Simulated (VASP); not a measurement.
Crystal: ScInTeSe.

```xyz
8
Lattice="4.0500 0.0000 0.0000 -2.0250 3.5074 0.0000 0.0000 0.0000 14.3000" Properties=species:S:1:pos:R:3 pbc="T T T"
Sc    0.0000    0.0000    7.1500
Sc    0.0000    0.0000    0.0000
In    2.0250    1.1691    3.7180
In    0.0000    2.3383   10.8680
Te    2.0250    1.1691    8.8374
Te    0.0000    2.3383    1.6874
Se    0.0000    2.3383    5.7200
Se    2.0250    1.1691   12.8700
```

```yaml
Program: VASP 6.6.1
Task: relaxation of cell and atoms
Functional: PBE
Potentials_or_basis: VASP PAW PBE potentials, release 64 (Sc_sv, In_d, Te, Se)
Cutoff: 600 eV
k_mesh: 3 × 3 × 1
Occupations: gaussian, width 0.15 eV
Spin: no spin polarisation
```

At the start: pressure 6.1 GPa; volume 25.39 Å³/atom.

Q: Where does the relaxation end?

A: Over 7 steps the energy falls by 84.7 meV/atom and the volume is 29.04 Å³/atom (+14.4 %); space group P6_3mc (No. 186, to 0.1 Å) before and after.

Step by step:
| step | energy change (eV) | largest force (eV/Å) | pressure (GPa) | volume (Å³) |
| --- | --- | --- | --- | --- |
| 1 | 0.0000 | 0.4999 | 6.14 | 203.13 |
| 2 | -0.4717 | 0.6912 | -1.38 | 233.05 |
| 3 | -0.4869 | 0.6513 | -0.47 | 227.91 |
| 4 | -0.5720 | 0.4850 | -0.25 | 227.75 |
| 5 | -0.6694 | 0.0828 | 0.47 | 227.26 |
| 6 | -0.6703 | 0.0578 | 0.59 | 227.19 |
| 7 | -0.6776 | 0.0563 | -0.20 | 232.29 |

Final structure:
```cif
data_structure
_symmetry_space_group_name_H-M 'P 1'
_symmetry_Int_Tables_number 1
_cell_length_a 4.1401
_cell_length_b 4.1401
_cell_length_c 15.6488
_cell_angle_alpha 90.000
_cell_angle_beta 90.000
_cell_angle_gamma 120.000
_cell_volume 232.29
loop_
_atom_site_label
_atom_site_type_symbol
_atom_site_fract_x
_atom_site_fract_y
_atom_site_fract_z
_atom_site_occupancy
Sc1 Sc 0.00000 0.00000 0.49833 1
Sc2 Sc 0.00000 0.00000 0.99833 1
In1 In 0.66667 0.33333 0.26158 1
In2 In 0.33333 0.66667 0.76158 1
Te1 Te 0.66667 0.33333 0.60814 1
Te2 Te 0.33333 0.66667 0.10814 1
Se1 Se 0.33333 0.66667 0.40995 1
Se2 Se 0.66667 0.33333 0.90995 1
```

Caveat: the k points lie up to 0.58 Å⁻¹ apart in the final cell; the relaxation stopped at a loose force limit of 0.08 eV/Å, so its end isn't a converged minimum.

Run time: the PBE cell relaxation behind this (8 atoms in its input) took 5.7 min of wall time on one MPI rank of Intel Xeon 8481C. The command was `mpirun -np 1 vasp_std > vasp.out`. The host was shared, so the time is rough.
